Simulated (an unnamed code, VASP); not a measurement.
# Pt in VASP and in the unnamed code

```
CELL_PARAMETERS angstrom
3.03673 0.00000 0.00000
-1.51837 2.15173 0.00000
0.00000 0.00000 4.79213
ATOMIC_POSITIONS crystal
Pt 0.66667 0.33333 0.75000
Pt 0.33333 0.66667 0.25000
```

Change from the starting cell: strain +0.1000 x Voigt [1, -1, 0, 0, 0, 0], atoms carried along.

Alike in both runs: task single point; functional r2SCAN; k mesh 18 × 18 × 10; occupations gaussian, width 0.15 eV; no spin polarisation.

|  | VASP | unnamed code |
| --- | --- | --- |
| version | VASP 6.6.1 | unnamed code |
| potentials or method | VASP PAW PBE potentials, release 64 (Pt) | scalar-relativistic, plane waves, PAW |
| plane-wave cutoff (eV) | 520 | 500 |
| valence electrons in the cell | 20 | 36 |

```tsv
	VASP	unnamed code	unnamed code less VASP
gap on the k mesh at the Fermi level (eV)	none	none	-
pressure (GPa)	3.1	2.4	-0.65
traceless stress, the component that is largest in VASP (GPa)	15.44	15.17	-0.271
rms of the force components (eV/Å)	0.065	0.062	-0.0036
```

VASP's potentials were made for PBE, not for r2SCAN. Atom by atom the forces differ by 0.004 eV/Å (rms over components). A gap of «none» marks a metal or a gap that the smearing closes. VASP's potentials hold 20 valence electrons a cell and the unnamed code's 36, so a difference there can come from the potentials and not from the codes.

Neither program's run includes spin-orbit coupling.

How long it took:

- unnamed code: 63 s of wall time on 1 thread of an Intel Xeon at 2.5 GHz (Skylake/Cascade Lake), started by `dft run input.yaml --threads 1 --pin off --max-ram 2560MiB --backend cpu --events-out ev --progress --plain --runs-dir out`.

Each time is that of a single run on a host shared with other jobs, which can slow it. A run may also have computed things that aren't shown. The unnamed code was a development build.
